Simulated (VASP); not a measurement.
# CoSn (P6/mmm) in VASP: a series of runs

Runs on CoSn. Level: PBEsol. Tasks: single point, relaxation of cell and atoms.

Everything below comes from runs of VASP 6.6.1. Logs are shortened: lines on timing, memory, paths and dates and some standing lists are left out, and cuts for length are marked.

**1. The cell of the first run**

Symmetry: P6/mmm, No. 191, hexagonal system. The conventional cell has a = 5.212 Å, b = 5.212 Å, c = 4.192 Å, α = 90.00°, β = 90.00°, γ = 120.00°. Within 3.4 Å of Co (site symmetry mmm) lie 6 Sn at 2.58 to 2.61 Å and 4 Co at 2.61 Å. Within 3.4 Å of Sn (site symmetry -6m2) lie 6 Co at 2.58 Å and 3 Sn at 3.01 Å. Within 3.4 Å of Sn (site symmetry 6/mmm) lie 6 Co at 2.61 Å.

**2. Single point, PBEsol**

Input file INCAR:

```
  PREC = Accurate
  ENCUT = 520
  EDIFF = 1E-7
  ISMEAR = -1
  SIGMA = 0.15
  LREAL = F
  LASPH = T
  NELM = 80
  ALGO = Fast
  ISIF = 2
  LWAVE = F
  LCHARG = T
  GGA = PS
  LELF = T
  LVHAR = T
  NBANDS = 44
```

Input file KPOINTS:

```
Automatic mesh
0
Gamma
  9 9 8
```

Input file POSCAR:

```
CoSn
1.0
    5.2115299445      0.0000000000      0.0000000000
   -2.6057649723      4.5133173245      0.0000000000
    0.0000000000      0.0000000000      4.1920289688
Co Sn
3 3
Direct
    0.0000000000      0.5000000000      0.0000000000
    0.5000000000      0.5000000000      0.0000000000
    0.5000000000      0.0000000000      0.0000000000
    0.6666666667      0.3333333333      0.5000000000
    0.3333333333      0.6666666667      0.5000000000
    0.0000000000      0.0000000000      0.0000000000
```

Potentials or basis: VASP PAW PBE potentials, release 64 (Co, Sn_d).

Launch:

```console
> cat potpaw_PBE.64/Co/POTCAR potpaw_PBE.64/Sn_d/POTCAR > POTCAR
> mpirun -np 1 vasp_std > vasp.out
```

OUTCAR:

```text
PREC = Accurate
   ENCUT = 520
   EDIFF = 1E-7
   ISMEAR = -1
   LREAL = F
   LASPH = T
   NELM = 80
   ISIF = 2
   GGA = PS

 ion  position               nearest neighbor table
   1  0.000  0.500  0.000-   4 2.58   5 2.58   4 2.58   5 2.58   3 2.61   3 2.61   2 2.61   2 2.61
                             6 2.61   6 2.61
   2  0.500  0.500  0.000-   4 2.58   5 2.58   4 2.58   5 2.58   6 2.61   6 2.61   1 2.61   1 2.61
                             3 2.61   3 2.61
   3  0.500  0.000  0.000-   4 2.58   5 2.58   4 2.58   5 2.58   1 2.61   1 2.61   6 2.61   6 2.61
                             2 2.61   2 2.61
   4  0.667  0.333  0.500-   1 2.58   1 2.58   3 2.58   3 2.58   2 2.58   2 2.58   5 3.01   5 3.01
                             5 3.01   6 3.67   6 3.67   6 3.67   6 3.67   6 3.67   6 3.67
   5  0.333  0.667  0.500-   1 2.58   1 2.58   3 2.58   3 2.58   2 2.58   2 2.58   4 3.01   4 3.01
                             4 3.01   6 3.67   6 3.67   6 3.67   6 3.67   6 3.67   6 3.67
   6  0.000  0.000  0.000-   2 2.61   2 2.61   3 2.61   3 2.61   1 2.61   1 2.61   5 3.67   4 3.67
                             5 3.67   4 3.67   4 3.67   5 3.67   5 3.67   4 3.67   5 3.67   5 3.67

  LATTYP: Found a hexagonal cell.
 ALAT       =     5.2115299445
 C/A-ratio  =     0.8043758768

  Lattice vectors:

 A1 = (   5.2115299445,   0.0000000000,   0.0000000000)
 A2 = (  -2.6057649723,   4.5133173245,   0.0000000000)
 A3 = (   0.0000000000,   0.0000000000,   4.1920289688)

Analysis of symmetry for initial positions (statically):
=====================================================================
 Subroutine PRICEL returns:
 Original cell was already a primitive cell.

 Routine SETGRP: Setting up the symmetry group for a
 hexagonal supercell.

 Subroutine GETGRP returns: Found 24 space group operations
 (whereof 24 operations were pure point group operations)
 out of a pool of 24 trial point group operations.

The static configuration has the point symmetry D_6h.

Analysis of symmetry for dynamics (positions and initial velocities):
=====================================================================
 Subroutine PRICEL returns:
 Original cell was already a primitive cell.

 Routine SETGRP: Setting up the symmetry group for a
 hexagonal supercell.

 Subroutine GETGRP returns: Found 24 space group operations
 (whereof 24 operations were pure point group operations)
 out of a pool of 24 trial point group operations.

The dynamic configuration has the point symmetry D_6h.

 Subroutine INISYM returns: Found 24 space group operations
 (whereof 24 operations are pure point group operations),
 and found     1 'primitive' translations

----------------------------------------------------------------------------------------

                                     Primitive cell

  volume of cell :      98.6019

  direct lattice vectors                    reciprocal lattice vectors
     5.211529944  0.000000000  0.000000000     0.191882232  0.110783259  0.000000000
    -2.605764972  4.513317325  0.000000000     0.000000000  0.221566517  0.000000000
     0.000000000  0.000000000  4.192028969     0.000000000  0.000000000  0.238547970

  length of vectors
     5.211529944  5.211529945  4.192028969     0.221566517  0.221566517  0.238547970

  position of ions in fractional coordinates (direct lattice)
     0.000000000  0.500000000  0.000000000
     0.500000000  0.500000000  0.000000000
     0.500000000  0.000000000  0.000000000
     0.666666667  0.333333333  0.500000000
     0.333333333  0.666666667  0.500000000
     0.000000000  0.000000000  0.000000000

  ion indices of the primitive-cell ions
   primitive index   ion index
                 1           1
                 2           2
                 3           3
                 4           4
                 5           5
                 6           6

----------------------------------------------------------------------------------------

 KPOINTS: Automatic mesh

Automatic generation of k-mesh.
 Grid dimensions read from file:
 generate k-points for:    9    9    8

 Generating k-lattice:

  Cartesian coordinates                     Fractional coordinates (reciprocal lattice)
     0.021320248  0.012309251  0.000000000     0.111111111 -0.000000000  0.000000000
     0.000000000  0.024618502  0.000000000     0.000000000  0.111111111  0.000000000
     0.000000000  0.000000000  0.029818496     0.000000000  0.000000000  0.125000000

  Length of vectors
     0.024618502  0.024618502  0.029818496

  Shift w.r.t. Gamma in fractional coordinates (k-lattice)
     0.000000000  0.000000000  0.000000000

 Subroutine IBZKPT returns following result:
 ===========================================

 Found     60 irreducible k-points:

 Following reciprocal coordinates:
            Coordinates               Weight
  0.000000  0.000000  0.000000      1.000000
  0.111111 -0.000000  0.000000      6.000000
  0.222222 -0.000000  0.000000      6.000000
  0.333333  0.000000  0.000000      6.000000
  0.444444 -0.000000  0.000000      6.000000
  0.111111  0.111111  0.000000      6.000000
[... 16 lines left out ...]
  0.333333  0.222222  0.125000     24.000000
  0.333333  0.333333  0.125000      4.000000
 [... further k-points ...]
   k-points           NKPTS =     60   k-points in BZ     NKDIM =     60   number of bands    NBANDS=     44
   number of dos      NEDOS =    301   number of ions     NIONS =      6
   total plane-waves  NPLWV =  51200
   dimension x,y,z NGX =    40 NGY =   40 NGZ =   32
   dimension x,y,z NGXF=    80 NGYF=   80 NGZF=   64
   ions per type =               3   3
   NGX,Y,Z   is equivalent  to a cutoff of  12.76, 12.76, 12.69 a.u.
   NGXF,Y,Z  is equivalent  to a cutoff of  25.52, 25.52, 25.38 a.u.
 SYSTEM =  unknown system
   PREC   = accura    normal or accurate (medium, high low for compatibility)
   ISTART =      0    job   : 0-new  1-cont  2-samecut
   ICHARG =      2    charge: 1-file 2-atom 10-const
   ISPIN  =      1    spin polarized calculation?
   LNONCOLLINEAR =      F non collinear calculations
   LSORBIT =      F    spin-orbit coupling
   LASPH  =      T    aspherical Exc in radial PAW
   ENCUT  =  520.0 eV  38.22 Ry    6.18 a.u.   9.69  9.69  7.79*2*pi/ulx,y,z
   NELM   =     80;   NELMIN=  2; NELMDL= -5     # of ELM steps
   EDIFF  = 0.1E-06   stopping-criterion for ELM
   LREAL  =      F    real-space projection
   EDIFFG = 0.1E-05   stopping-criterion for IOM
   NSW    =      0    number of steps for IOM
   IBRION =     -1    ionic relax: 0-MD 1-quasi-New 2-CG
   NFREE  =      0    steps in history (QN), initial steepest desc. (CG)
   ISIF   =      2    stress and relaxation
   ISYM   =      2    0-nonsym 1-usesym 2-fastsym
   POTIM  = 0.5000    time-step for ionic-motion
   TEBEG  =    0.0;   TEEND  =   0.0 temperature during run
   PSTRESS=    0.0 pullay stress
   NELECT =      69.0000    total number of electrons
   NUPDOWN=      -1.0000    fix difference up-down
   EMIN   =  10.00;   EMAX   =-10.00  energy-range for DOS
   EFERMI =   0.00;   METHOD = LEGACY
   ISMEAR =    -1;   SIGMA  =   0.15  broadening in eV -4-tet -1-fermi 0-gaus
   EFERMI_NEDOS =   21; number of points for ismear=-14 and -15
   IALGO  =     68    algorithm
   IMIX   =      4    mixing-type and parameters
     AMIX     =   0.40;   BMIX     =  1.00
     AMIX_MAG =   1.60;   BMIX_MAG =  1.00
  volume/ion in A,a.u.               =      16.43       110.90
  Fermi-wavevector in a.u.,A,eV,Ry     =   1.453437  2.746597 28.742004  2.112478
  Thomas-Fermi vector in A             =   2.570703
   LORBIT       =      0    0 simple, 1 ext, 2 COOP (PROOUT), +10 PAW based schemes
   GGA     = PS    functional components
   LHFCALC =     F    Hartree Fock is set to
   AEXX    =    0.0000 exact exchange contribution
   IVDW    =     0    specifies the selected vdW correction
   LEPSILON=     F    determine dielectric tensor
   LRPA    =     F    only Hartree local field effects (RPA)
 non-spin polarized calculation
 RMM-DIIS sequential band-by-band and
  energy-cutoff  :      520.00
  volume of cell :       98.60
 maximum number of plane-waves:      2677
 NGX is ok and might be reduce to    40
   NGX = 19   NGY = 19   NGZ = 15

 number of electron      68.9999990 magnetization

 Free energy of the ion-electron system (eV)
  ---------------------------------------------------
  ext. energy  EPLUGINS =         0.00000000
  ---------------------------------------------------
  free energy    TOTEN  =       -37.11940783 eV

  energy without entropy =      -36.77280729  energy(sigma->0) =      -36.94610756

 E-fermi :  10.2388     XC(G=0): -12.0846

 val. band max:       10.2188634710   @ k =   0.3333   0.2222   0.2500
 cond. band min:      10.2450959714   @ k =   0.0000   0.0000   0.3750
 fundamental gap:      0.0262325004
 Fermi energy:        10.2388104547

 k-point     1 :       0.0000    0.0000    0.0000
  band No.  band energies     occupation
      1     -11.2131      2.00000
      2     -11.1169      2.00000
      3     -11.1169      2.00000
      4     -11.1028      2.00000
      5     -11.1028      2.00000
      6     -11.0290      2.00000
[... 36 lines left out ...]
     43      16.1972      0.00000
     44      16.8184      0.00000

 k-point     2 :       0.1111   -0.0000    0.0000
  band No.  band energies     occupation
      1     -11.2117      2.00000
      2     -11.1286      2.00000
      3     -11.1239      2.00000
      4     -11.1051      2.00000
      5     -11.1036      2.00000
      6     -11.0382      2.00000
[... 36 lines left out ...]
     43      15.7991      0.00000
     44      15.9935      0.00000

 k-point     3 :       0.2222   -0.0000    0.0000
  band No.  band energies     occupation
      1     -11.2084      2.00000
      2     -11.1520      2.00000
      3     -11.1415      2.00000
      4     -11.1105      2.00000
      5     -11.1034      2.00000
      6     -11.0466      2.00000
[... 36 lines left out ...]
     43      15.2554      0.00000
     44      15.7419      0.00000

 k-point     4 :       0.3333    0.0000    0.0000
  band No.  band energies     occupation
      1     -11.2051      2.00000
      2     -11.1730      2.00000
      3     -11.1600      2.00000
      4     -11.1159      2.00000
      5     -11.0995      2.00000
      6     -11.0486      2.00000
[... 882 lines left out ...]
     43      15.5142      0.00000
     44      16.6320      0.00000

 k-point    23 :       0.3333    0.2222    0.1250
  band No.  band energies     occupation
      1     -11.2191      2.00000
      2     -11.1956      2.00000
      3     -11.1287      2.00000
      4     -11.1057      2.00000
      5     -11.0987      2.00000
      6     -11.0758      2.00000
[... 36 lines left out ...]
     43      15.9797      0.00000
     44      16.5145      0.00000

 k-point    24 :       0.3333    0.3333    0.1250
  band No.  band energies     occupation
      1     -11.2256      2.00000
      2     -11.1953      2.00000
      3     -11.1051      2.00000
      4     -11.1051      2.00000
      5     -11.0978      2.00000
      6     -11.0978      2.00000
[... 36 lines left out ...]
     43      16.9991      0.00000
     44      17.1821      0.00000

 [... further k-points ...]

------------------------ aborting loop because EDIFF is reached ----------------------------------------

  FORCE on cell =-STRESS in cart. coord.  units (eV):
  Direction    XX          YY          ZZ          XY          YZ          ZX
  --------------------------------------------------------------------------------------
  -------------------------------------------------------------------------------------
  Total       -0.0170136     -0.0170136     -0.0704934      0.0000000      0.0000000     -0.0000000
  in kB       -0.2764537     -0.2764537     -1.1454442      0.0000000      0.0000000     -0.0000000
  external PRESSURE =      -0.5661172 kB  Pullay stress =       0.0000000 kB

 VOLUME and BASIS-vectors are now :
 -----------------------------------------------------------------------------
  energy-cutoff  :      520.00
  volume of cell :       98.60
      direct lattice vectors                 reciprocal lattice vectors
     5.211529944  0.000000000  0.000000000     0.191882232  0.110783259  0.000000000
    -2.605764972  4.513317325  0.000000000     0.000000000  0.221566517  0.000000000
     0.000000000  0.000000000  4.192028969     0.000000000  0.000000000  0.238547970

 POSITION                                       TOTAL-FORCE (eV/Angst)
 -----------------------------------------------------------------------------------
     -1.30288      2.25666      0.00000         0.000000      0.000000      0.000000
      1.30288      2.25666      0.00000         0.000000      0.000000      0.000000
      2.60576      0.00000      0.00000         0.000000      0.000000      0.000000
      2.60576      1.50444      2.09601        -0.000000     -0.000000      0.000000
     -0.00000      3.00888      2.09601         0.000000      0.000000      0.000000
      0.00000      0.00000      0.00000         0.000000      0.000000      0.000000
 -----------------------------------------------------------------------------------
    total drift:                               -0.000000      0.000000     -0.000000

  FREE ENERGIE OF THE ION-ELECTRON SYSTEM (eV)
  ---------------------------------------------------
  free  energy   TOTEN  =       -37.1194078325 eV

  energy  without entropy=      -36.7728072898  energy(sigma->0) =      -36.94610756
```

Run time: 9.7 min. Hardware: 1 thread of Oxide Virtual Turin-like, shared host; peak memory 0.33 GiB.

What came out:

* Free energy: -37.1194 eV
* Pressure: -0.1 GPa
* Band gap on the k mesh: zero (an odd number of electrons rules out a gap without spin polarisation)

Stress tensor (GPa, compression positive):
```
-0.03  0.00  0.00
 0.00 -0.03  0.00
 0.00  0.00 -0.11
```

Caveat: the PAW data sets were made with another functional, which shifts forces and pressure a little; spin-orbit coupling is left out, which moves the levels of the heavy elements; the run has no spin polarisation. Spin polarisation is off, so any magnetic state and its effect on volume and gap are missing.

(Part 1 of 2 ends here.)

The gap in the log of VASP goes by the Fermi energy; the results here count the filled bands.